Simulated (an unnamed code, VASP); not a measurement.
Mg9O8: VASP beside the unnamed code

```
Mg O
1.0
     0.00000    4.07900    4.07900
     4.07900    0.00000    4.07900
     4.07900    4.07900    0.00000
Mg O
9 8
Direct
  0.04710 0.04700 0.85810
  0.00465 0.00455 0.51680
  0.99164 0.49595 0.01544
  0.00481 0.47321 0.51670
  0.49642 0.99149 0.01529
  0.47339 0.00457 0.51689
  0.49651 0.49585 0.01537
  0.49157 0.49153 0.52457
  0.90728 0.90735 0.27737
  0.24611 0.24582 0.26141
  0.26069 0.26057 0.74708
  0.26632 0.72060 0.29135
  0.26072 0.73085 0.74715
  0.72081 0.26609 0.29182
  0.73109 0.26068 0.74689
  0.72106 0.72040 0.29164
  0.75452 0.75428 0.73618
```

Alike in both runs: functional PBE; dispersion D3(BJ); k mesh 2 × 2 × 2; occupations fermi-dirac, width 0.05 eV; no spin polarisation.

The unnamed code relaxed the structure, and its values are those at the end. VASP's run is a single point on that final structure, the one shown.

```csv
,VASP,unnamed code
version,VASP 6.6.1,unnamed code
potentials or method,"VASP PAW PBE potentials, release 64 (Mg, O)","scalar-relativistic, plane waves, PAW"
plane-wave cutoff (eV),520,420
valence electrons in the cell,66,138
```

VASP gave:

| Property | Result |
| --- | --- |
| rms of the force components (eV/Å) | 0.041 |

Question: Estimate the unnamed code's values.

Answer: rms of the force components (eV/Å): 0.015.

VASP's potentials hold 66 valence electrons a cell and the unnamed code's 138, so a difference there can come from the potentials and not from the codes.

The k mesh is coarse, so the values compare programs but aren't converged.

Time and hardware:

- unnamed code: 152 s of wall time on 1 thread of an Arm Neoverse V1, started by `dft run input.yaml --threads 1 --pin off --max-ram 3072MiB --backend cpu --events-out ev --progress --plain --runs-dir out`.

Each time is that of a single run on a shared host, so it is rough. The unnamed code's time covers its whole relaxation, of 38 steps. The unnamed code was a development build.
